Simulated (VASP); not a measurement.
# CeSb (Fm-3m) in VASP: single point with LDA

Aim: the single point of CeSb with LDA.

All numbers are computed with VASP 6.6.1; they aren't measurements. Logs are shortened: lines on timing, memory, paths and dates and some standing lists are left out, and cuts for length are marked.

## Step 1: The cell of the first run

The structure is cubic, space group Fm-3m (No. 225). Conventional cell: a = 6.399 Å, b = 6.399 Å, c = 6.399 Å, α = 90.00°, β = 90.00°, γ = 90.00°. Ce (site symmetry m-3m) has 6 Sb at 3.20 Å within 4.2 Å. Within 4.2 Å of Sb (site symmetry m-3m) lie 6 Ce at 3.20 Å.

## Step 2: Single point, LDA, collinear spin, ferromagnetic start

INCAR

```
PREC = Accurate
ENCUT = 500
EDIFF = 1E-6
ISMEAR = 0
SIGMA = 0.05
LREAL = False
LASPH = True
NELM = 200
ALGO = Normal
ISIF = 2
LWAVE = False
LCHARG = False
ISPIN = 2
MAGMOM = 0.7 0
LORBIT = 11
LMAXMIX = 6
NBANDS = 20
GGA_COMPAT = False
```

KPOINTS

```
regular mesh
0
Gamma
  6 6 6
```

POSCAR

```
CeSb
1.0
    0.0000000000      3.1995000000      3.1995000000
    3.1995000000      0.0000000000      3.1995000000
    3.1995000000      3.1995000000      0.0000000000
Ce Sb
1 1
Direct
    0.0000000000      0.0000000000      0.0000000000
    0.5000000000      0.5000000000      0.5000000000
```

Potentials or basis: VASP PAW LDA potentials, release 64 (Ce, Sb).

The run is started by

```sh
$ cat potpaw_LDA.64/Ce/POTCAR potpaw_LDA.64/Sb/POTCAR > POTCAR
$ mpirun -np 1 vasp_std > vasp.out
```

OUTCAR:

```text
PREC = Accurate
   ENCUT = 500
   EDIFF = 1E-6
   ISMEAR = 0
   LREAL = False
   LASPH = True
   NELM = 200
   ISIF = 2
   ISPIN = 2
   LORBIT = 11

 ion  position               nearest neighbor table
   1  0.000  0.000  0.000-   2 3.20   2 3.20   2 3.20   2 3.20   2 3.20   2 3.20
   2  0.500  0.500  0.500-   1 3.20   1 3.20   1 3.20   1 3.20   1 3.20   1 3.20

  LATTYP: Found a face centered cubic cell.
 ALAT       =     6.3990000000

  Lattice vectors:

 A1 = (   0.0000000000,   3.1995000000,   3.1995000000)
 A2 = (   3.1995000000,   0.0000000000,   3.1995000000)
 A3 = (   3.1995000000,   3.1995000000,   0.0000000000)

Analysis of symmetry for initial positions (statically):
=====================================================================
 Subroutine PRICEL returns:
 Original cell was already a primitive cell.

 Routine SETGRP: Setting up the symmetry group for a
 face centered cubic supercell.

 Subroutine GETGRP returns: Found 48 space group operations
 (whereof 48 operations were pure point group operations)
 out of a pool of 48 trial point group operations.

The static configuration has the point symmetry O_h .

Analysis of symmetry for dynamics (positions and initial velocities):
=====================================================================
 Subroutine PRICEL returns:
 Original cell was already a primitive cell.

 Routine SETGRP: Setting up the symmetry group for a
 face centered cubic supercell.

 Subroutine GETGRP returns: Found 48 space group operations
 (whereof 48 operations were pure point group operations)
 out of a pool of 48 trial point group operations.

The dynamic configuration has the point symmetry O_h .

Analysis of structural, dynamic, and magnetic symmetry:
=====================================================================
 Subroutine PRICEL returns:
 Original cell was already a primitive cell.

 Routine SETGRP: Setting up the symmetry group for a
 face centered cubic supercell.

 Subroutine GETGRP returns: Found 48 space group operations
 (whereof 48 operations were pure point group operations)
 out of a pool of 48 trial point group operations.

The overall configuration has the point symmetry O_h .

 Subroutine INISYM returns: Found 48 space group operations
 (whereof 48 operations are pure point group operations),
 and found     1 'primitive' translations

----------------------------------------------------------------------------------------

                                     Primitive cell

  volume of cell :      65.5053

  direct lattice vectors                    reciprocal lattice vectors
     0.000000000  3.199500000  3.199500000    -0.156274418  0.156274418  0.156274418
     3.199500000  0.000000000  3.199500000     0.156274418 -0.156274418  0.156274418
     3.199500000  3.199500000  0.000000000     0.156274418  0.156274418 -0.156274418

  length of vectors
     4.524776293  4.524776293  4.524776293     0.270675232  0.270675232  0.270675232

  position of ions in fractional coordinates (direct lattice)
     0.000000000  0.000000000  0.000000000
     0.500000000  0.500000000  0.500000000

  ion indices of the primitive-cell ions
   primitive index   ion index
                 1           1
                 2           2

----------------------------------------------------------------------------------------

 KPOINTS: regular mesh

Automatic generation of k-mesh.
 Grid dimensions read from file:
 generate k-points for:    6    6    6

 Generating k-lattice:

  Cartesian coordinates                     Fractional coordinates (reciprocal lattice)
    -0.026045736  0.026045736  0.026045736     0.166666667  0.000000000  0.000000000
     0.026045736 -0.026045736  0.026045736     0.000000000  0.166666667  0.000000000
     0.026045736  0.026045736 -0.026045736     0.000000000  0.000000000  0.166666667

  Length of vectors
     0.045112539  0.045112539  0.045112539

  Shift w.r.t. Gamma in fractional coordinates (k-lattice)
     0.000000000  0.000000000  0.000000000

 Subroutine IBZKPT returns following result:
 ===========================================

 Found     16 irreducible k-points:

 Following reciprocal coordinates:
            Coordinates               Weight
  0.000000  0.000000  0.000000      1.000000
  0.166667  0.000000  0.000000      8.000000
  0.333333  0.000000  0.000000      8.000000
  0.500000  0.000000  0.000000      4.000000
  0.166667  0.166667  0.000000      6.000000
  0.333333  0.166667  0.000000     24.000000
[... 8 lines left out ...]
 -0.333333  0.333333  0.166667     24.000000
 -0.333333  0.500000  0.166667     12.000000
   k-points           NKPTS =     16   k-points in BZ     NKDIM =     16   number of bands    NBANDS=     20
   number of dos      NEDOS =    301   number of ions     NIONS =      2
   total plane-waves  NPLWV =  46656
   dimension x,y,z NGX =    36 NGY =   36 NGZ =   36
   dimension x,y,z NGXF=    72 NGYF=   72 NGZF=   72
   ions per type =               1   1
   NGX,Y,Z   is equivalent  to a cutoff of  13.23, 13.23, 13.23 a.u.
   NGXF,Y,Z  is equivalent  to a cutoff of  26.45, 26.45, 26.45 a.u.
 SYSTEM =  unknown system
   PREC   = accura    normal or accurate (medium, high low for compatibility)
   ISTART =      0    job   : 0-new  1-cont  2-samecut
   ICHARG =      2    charge: 1-file 2-atom 10-const
   ISPIN  =      2    spin polarized calculation?
   LNONCOLLINEAR =      F non collinear calculations
   LSORBIT =      F    spin-orbit coupling
   LASPH  =      T    aspherical Exc in radial PAW
   ENCUT  =  500.0 eV  36.75 Ry    6.06 a.u.   8.25  8.25  8.25*2*pi/ulx,y,z
   NELM   =    200;   NELMIN=  2; NELMDL= -5     # of ELM steps
   EDIFF  = 0.1E-05   stopping-criterion for ELM
   LREAL  =      F    real-space projection
   EDIFFG = 0.1E-04   stopping-criterion for IOM
   NSW    =      0    number of steps for IOM
   IBRION =     -1    ionic relax: 0-MD 1-quasi-New 2-CG
   NFREE  =      0    steps in history (QN), initial steepest desc. (CG)
   ISIF   =      2    stress and relaxation
   ISYM   =      2    0-nonsym 1-usesym 2-fastsym
   POTIM  = 0.5000    time-step for ionic-motion
   TEBEG  =    0.0;   TEEND  =   0.0 temperature during run
   PSTRESS=    0.0 pullay stress
   NELECT =      17.0000    total number of electrons
   NUPDOWN=      -1.0000    fix difference up-down
   EMIN   =  10.00;   EMAX   =-10.00  energy-range for DOS
   EFERMI =   0.00;   METHOD = LEGACY
   ISMEAR =     0;   SIGMA  =   0.05  broadening in eV -4-tet -1-fermi 0-gaus
   EFERMI_NEDOS =   21; number of points for ismear=-14 and -15
   IALGO  =     38    algorithm
   IMIX   =      4    mixing-type and parameters
     AMIX     =   0.40;   BMIX     =  1.00
     AMIX_MAG =   1.60;   BMIX_MAG =  1.00
  volume/ion in A,a.u.               =      32.75       221.03
  Fermi-wavevector in a.u.,A,eV,Ry     =   1.044237  1.973322 14.836210  1.090431
  Thomas-Fermi vector in A             =   2.178981
   LORBIT       =     11    0 simple, 1 ext, 2 COOP (PROOUT), +10 PAW based schemes
   GGA     = CA    functional components
   LHFCALC =     F    Hartree Fock is set to
   AEXX    =    0.0000 exact exchange contribution
   IVDW    =     0    specifies the selected vdW correction
   LEPSILON=     F    determine dielectric tensor
   LRPA    =     F    only Hartree local field effects (RPA)
 spin polarized calculation
 Gauss-broadening in eV      SIGMA  =   0.05
  energy-cutoff  :      500.00
  volume of cell :       65.51
 maximum number of plane-waves:      1687
 NGX is ok and might be reduce to    36

 number of electron      17.0000000 magnetization       0.9004967

 Free energy of the ion-electron system (eV)
  ---------------------------------------------------
  ext. energy  EPLUGINS =         0.00000000
  ---------------------------------------------------
  free energy    TOTEN  =       -13.50830465 eV

  energy without entropy =      -13.49924172  energy(sigma->0) =      -13.50377318

 E-fermi :   6.3314     XC(G=0):  -9.8954

 val. band max:        6.3299199532   @ k =  -0.3333   0.3333   0.1667
 cond. band min:       6.3558282855   @ k =  -0.3333   0.3333   0.1667
 fundamental gap:      0.0259083324
 Fermi energy:         6.3313838824

 spin component 1

 k-point     1 :       0.0000    0.0000    0.0000
  band No.  band energies     occupation
      1     -28.3679      1.00000
      2     -11.1206      1.00000
      3     -11.1206      1.00000
      4     -11.1206      1.00000
      5      -3.1152      1.00000
      6       5.6248      1.00000
[... 12 lines left out ...]
     19       7.9285      0.00000
     20       7.9285      0.00000

 k-point     2 :       0.1667    0.0000    0.0000
  band No.  band energies     occupation
      1     -28.3638      1.00000
      2     -11.2023      1.00000
      3     -11.1236      1.00000
      4     -11.1236      1.00000
      5      -2.8202      1.00000
      6       4.8251      1.00000
[... 12 lines left out ...]
     19       9.8156      0.00000
     20       9.8156      0.00000

 k-point     3 :       0.3333    0.0000    0.0000
  band No.  band energies     occupation
      1     -28.3555      1.00000
      2     -11.3573      1.00000
      3     -11.1294      1.00000
      4     -11.1294      1.00000
      5      -2.1470      1.00000
      6       3.3206      1.00000
[... 12 lines left out ...]
     19      11.7606      0.00000
     20      12.0312      0.00000

 k-point     4 :       0.5000    0.0000    0.0000
  band No.  band energies     occupation
      1     -28.3517      1.00000
      2     -11.4311      1.00000
      3     -11.1323      1.00000
      4     -11.1323      1.00000
      5      -1.7348      1.00000
      6       2.6101      1.00000
[... 242 lines left out ...]
     19       9.9469      0.00000
     20      11.4481      0.00000

 k-point    15 :      -0.3333    0.3333    0.1667
  band No.  band energies     occupation
      1     -28.3471      1.00000
      2     -11.3386      1.00000
      3     -11.2443      1.00000
      4     -11.1814      1.00000
      5      -2.0673      1.00000
      6       3.5861      1.00000
[... 12 lines left out ...]
     19      10.8119      0.00000
     20      10.8899      0.00000

 k-point    16 :      -0.3333    0.5000    0.1667
  band No.  band energies     occupation
      1     -28.3457      1.00000
      2     -11.3149      1.00000
      3     -11.2464      1.00000
      4     -11.2216      1.00000
      5      -2.2487      1.00000
      6       4.4114      1.00000
[... 12 lines left out ...]
     19      10.0011      0.00000
     20      10.5703      0.00000
 Fermi energy:         6.3313838824

 spin component 2

 k-point     1 :       0.0000    0.0000    0.0000
  band No.  band energies     occupation
      1     -28.0095      1.00000
      2     -10.8312      1.00000
      3     -10.8312      1.00000
      4     -10.8312      1.00000
      5      -3.1001      1.00000
      6       5.8845      1.00000
[... 12 lines left out ...]
     19       8.1946      0.00000
     20       8.1946      0.00000

 k-point     2 :       0.1667    0.0000    0.0000
  band No.  band energies     occupation
      1     -28.0052      1.00000
      2     -10.9172      1.00000
      3     -10.8341      1.00000
      4     -10.8341      1.00000
      5      -2.8032      1.00000
      6       4.9325      1.00000
[... 12 lines left out ...]
     19       9.9338      0.00000
     20       9.9338      0.00000

 k-point     3 :       0.3333    0.0000    0.0000
  band No.  band energies     occupation
      1     -27.9967      1.00000
      2     -11.0797      1.00000
      3     -10.8399      1.00000
      4     -10.8399      1.00000
      5      -2.1289      1.00000
      6       3.3860      1.00000
[... 12 lines left out ...]
     19      11.8854      0.00000
     20      12.1346      0.00000

 k-point     4 :       0.5000    0.0000    0.0000
  band No.  band energies     occupation
      1     -27.9927      1.00000
      2     -11.1569      1.00000
      3     -10.8428      1.00000
      4     -10.8428      1.00000
      5      -1.7185      1.00000
      6       2.6744      1.00000
[... 245 lines left out ...]
 k-point    15 :      -0.3333    0.3333    0.1667
  band No.  band energies     occupation
      1     -27.9879      1.00000
      2     -11.0590      1.00000
      3     -10.9593      1.00000
      4     -10.8943      1.00000
      5      -2.0597      1.00000
      6       3.6500      1.00000
[... 12 lines left out ...]
     19      10.9451      0.00000
     20      11.0282      0.00000

 k-point    16 :      -0.3333    0.5000    0.1667
  band No.  band energies     occupation
      1     -27.9864      1.00000
      2     -11.0326      1.00000
      3     -10.9617      1.00000
      4     -10.9368      1.00000
      5      -2.2448      1.00000
      6       4.4780      1.00000
[... 12 lines left out ...]
     19      10.1985      0.00000
     20      10.7110      0.00000

------------------------ aborting loop because EDIFF is reached ----------------------------------------

  FORCE on cell =-STRESS in cart. coord.  units (eV):
  Direction    XX          YY          ZZ          XY          YZ          ZX
  --------------------------------------------------------------------------------------
  -------------------------------------------------------------------------------------
  Total       -1.9344989     -1.9344989     -1.9344989      0.0000000      0.0000000      0.0000000
  in kB      -47.3154244    -47.3154244    -47.3154244      0.0000000      0.0000000      0.0000000
  external PRESSURE =     -47.3154244 kB  Pullay stress =       0.0000000 kB

 VOLUME and BASIS-vectors are now :
 -----------------------------------------------------------------------------
  energy-cutoff  :      500.00
  volume of cell :       65.51
      direct lattice vectors                 reciprocal lattice vectors
     0.000000000  3.199500000  3.199500000    -0.156274418  0.156274418  0.156274418
     3.199500000  0.000000000  3.199500000     0.156274418 -0.156274418  0.156274418
     3.199500000  3.199500000  0.000000000     0.156274418  0.156274418 -0.156274418

 POSITION                                       TOTAL-FORCE (eV/Angst)
 -----------------------------------------------------------------------------------
      0.00000      0.00000      0.00000        -0.000000      0.000000      0.000000
      3.19950      3.19950      3.19950         0.000000     -0.000000     -0.000000
 -----------------------------------------------------------------------------------
    total drift:                               -0.000000      0.000000      0.000000

  FREE ENERGIE OF THE ION-ELECTRON SYSTEM (eV)
  ---------------------------------------------------
  free  energy   TOTEN  =       -13.5083046483 eV

  energy  without entropy=      -13.4992417160  energy(sigma->0) =      -13.50377318

 total charge

# of ion       s       p       d       f       tot
--------------------------------------------------
    1        2.032   5.697   0.757   1.070   9.557
    2        1.137   1.413   0.015   0.000   2.565
--------------------------------------------------
tot          3.169   7.110   0.773   1.070  12.122

 magnetization (x)

# of ion       s       p       d       f       tot
--------------------------------------------------
    1       -0.001  -0.003   0.042   0.782   0.820
    2       -0.003  -0.023   0.004   0.000  -0.022
--------------------------------------------------
tot         -0.004  -0.026   0.045   0.782   0.798
```

It took 91 s on 1 thread of Intel Xeon 8481C, shared host; peak memory 0.21 GiB.

What came out:

```yaml
Free_energy: -13.5083 eV
Pressure: -4.7 GPa
Net_moment: 0.90 μB per cell
Site_moments: Ce +0.82; Sb -0.02 μB
Valence_electrons_inside_the_program's_atomic_spheres: Ce 9.56; Sb 2.56
```

Caveat: the magnetic or orbital state may not be the lowest; the cell stands under tension; spin-orbit coupling is left out, which moves the levels of the heavy elements; semilocal functionals describe open f shells poorly, which spoils levels, moments and volumes.
